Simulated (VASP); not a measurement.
# Er (Fm-3m) in VASP: further runs, part 2 of 2

VASP 6.6.1.

### Step 4. Electric field gradients, PBE, collinear spin, ferromagnetic start (volume scaled by 0.96)

Contents of INCAR:

```
SYSTEM = Er
ALGO = Normal ; EDIFF = 1E-8
ENCUT = 520 ; GGA = PE
ISIF = 2 ; ISMEAR = -1
ISPIN = 2 ; LASPH = .TRUE.
LCHARG = .FALSE. ; LEFG = .TRUE.
LMAXMIX = 6 ; LORBIT = 11
LREAL = .FALSE. ; LWAVE = .FALSE.
MAGMOM = 3 ; NBANDS = 21
NELM = 150 ; PREC = Accurate
SIGMA = 0.03
```

Contents of KPOINTS:

```
k-points
0
G
  14 14 14
  0 0 0
```

Contents of POSCAR:

```
Er
1.0
    0.0000000000      2.5530585004      2.5530585004
    2.5530585004      0.0000000000      2.5530585004
    2.5530585004      2.5530585004      0.0000000000
Er
1
Direct
    0.0000000000      0.0000000000      0.0000000000
```

Potentials or basis: VASP PAW PBE potentials, release 64 (Er).

Run with:

```sh
cat potpaw_PBE.64/Er/POTCAR > POTCAR
mpirun -np 1 vasp_std > vasp.out
```

OUTCAR:

```text
SYSTEM = Er
   EDIFF = 1E-8
   ENCUT = 520
   GGA = PE
   ISIF = 2
   ISMEAR = -1
   ISPIN = 2
   LASPH = .TRUE.
   LORBIT = 11
   LREAL = .FALSE.
   NELM = 150
   PREC = Accurate

 ion  position               nearest neighbor table
   1  0.000  0.000  0.000-

  LATTYP: Found a face centered cubic cell.
 ALAT       =     5.1061170008

  Lattice vectors:

 A1 = (   0.0000000000,   2.5530585004,   2.5530585004)
 A2 = (   2.5530585004,   0.0000000000,   2.5530585004)
 A3 = (   2.5530585004,   2.5530585004,   0.0000000000)

Analysis of symmetry for initial positions (statically):
=====================================================================
 Subroutine PRICEL returns:
 Original cell was already a primitive cell.

 Routine SETGRP: Setting up the symmetry group for a
 face centered cubic supercell.

 Subroutine GETGRP returns: Found 48 space group operations
 (whereof 48 operations were pure point group operations)
 out of a pool of 48 trial point group operations.

The static configuration has the point symmetry O_h .

Analysis of symmetry for dynamics (positions and initial velocities):
=====================================================================
 Subroutine PRICEL returns:
 Original cell was already a primitive cell.

 Routine SETGRP: Setting up the symmetry group for a
 face centered cubic supercell.

 Subroutine GETGRP returns: Found 48 space group operations
 (whereof 48 operations were pure point group operations)
 out of a pool of 48 trial point group operations.

The dynamic configuration has the point symmetry O_h .

Analysis of structural, dynamic, and magnetic symmetry:
[... 744 lines left out ...]

 k-point     1 :       0.0000    0.0000    0.0000
  band No.  band energies     occupation
      1     -46.1972      1.00000
      2     -20.3664      1.00000
      3     -20.3664      1.00000
      4     -20.3664      1.00000
      5      -2.9613      1.00000
      6       1.6097      1.00000
[... 565 lines left out ...]
     20      15.9284      0.00000
     21      16.2115      0.00000

 [... further k-points ...]
[... 5 lines left out ...]
  --------------------------------------------------------------------------------------
  -------------------------------------------------------------------------------------
  Total        0.0732151      0.0732151      0.0732151      0.0000000      0.0000000     -0.0000000
  in kB        3.5245102      3.5245102      3.5245102      0.0000000      0.0000000     -0.0000000
  external PRESSURE =       3.5245102 kB  Pullay stress =       0.0000000 kB

 VOLUME and BASIS-vectors are now :
 -----------------------------------------------------------------------------
  energy-cutoff  :      520.00
  volume of cell :       33.28
      direct lattice vectors                 reciprocal lattice vectors
     0.000000000  2.553058500  2.553058500    -0.195843534  0.195843534  0.195843534
     2.553058500  0.000000000  2.553058500     0.195843534 -0.195843534  0.195843534
     2.553058500  2.553058500  0.000000000     0.195843534  0.195843534 -0.195843534

 POSITION                                       TOTAL-FORCE (eV/Angst)
 -----------------------------------------------------------------------------------
      0.00000      0.00000      0.00000         0.000000      0.000000     -0.000000
 -----------------------------------------------------------------------------------
    total drift:                               -0.000000     -0.000000     -0.000000

  FREE ENERGIE OF THE ION-ELECTRON SYSTEM (eV)
  ---------------------------------------------------
  free  energy   TOTEN  =        -5.0097560437 eV

  energy  without entropy=       -4.9745676254  energy(sigma->0) =       -4.99216183

 Electric field gradients (V/A^2)
---------------------------------------------------------------------
 ion       V_xx      V_yy      V_zz      V_xy      V_xz      V_yz
---------------------------------------------------------------------
   1      -0.000     0.000    -0.000    -0.005    -0.005    -0.005
---------------------------------------------------------------------

 Electric field gradients after diagonalization (V/A^2)
 (convention: |V_zz| > |V_xx| > |V_yy|)
----------------------------------------------------------------------
 ion       V_xx      V_yy      V_zz     asymmetry (V_yy - V_xx)/ V_zz
----------------------------------------------------------------------
   1       0.005     0.005    -0.010       0.000
----------------------------------------------------------------------

           NMR quadrupolar parameters

 Cq : quadrupolar parameter    Cq=e*Q*V_zz/h
 eta: asymmetry parameters     (V_yy - V_xx)/ V_zz
 Q  : nuclear electric quadrupole moment in mb (millibarn)
----------------------------------------------------------------------
 ion       Cq(MHz)       eta       Q (mb)
----------------------------------------------------------------------
   1      -0.000       0.000       1.000
----------------------------------------------------------------------

 total charge

# of ion       s       p       d       f       tot
--------------------------------------------------
    1        2.135   5.752   0.359  11.387  19.634

 magnetization (x)

# of ion       s       p       d       f       tot
--------------------------------------------------
    1        0.003  -0.029  -0.022   2.407   2.358
```

stdout:

```text
POSCAR found type information on POSCAR Er
 POSCAR found :  1 types and       1 ions
 scaLAPACK will be used
 LDA part: xc-table for (Slater+PW92), standard interpolation
 POSCAR, INCAR and KPOINTS ok, starting setup
 FFT: planning ... GRIDC
 FFT: planning ... GRID_SOFT
 FFT: planning ... GRID
 WAVECAR not read
 entering main loop
ion   1
```

Wall time 4.1 min (1 thread of Intel Xeon Platinum 8375C at 2.90GHz (Ice Lake), shared host); peak memory 0.27 GiB.

What came out:

```
Free energy                                           : -5.0098 eV
Pressure                                              : 0.4 GPa
Net moment                                            : 2.26 μB per cell
Site moments                                          : Er +2.36 μB
Valence electrons inside the program's atomic spheres : Er 19.63
```

Caveat: the magnetic or orbital state may not be the lowest; without QUAD_EFG the Cq values of the log hold for a quadrupole moment of 1 mb, not for the nuclei. The state reached can hang on the start; a lower one may exist.
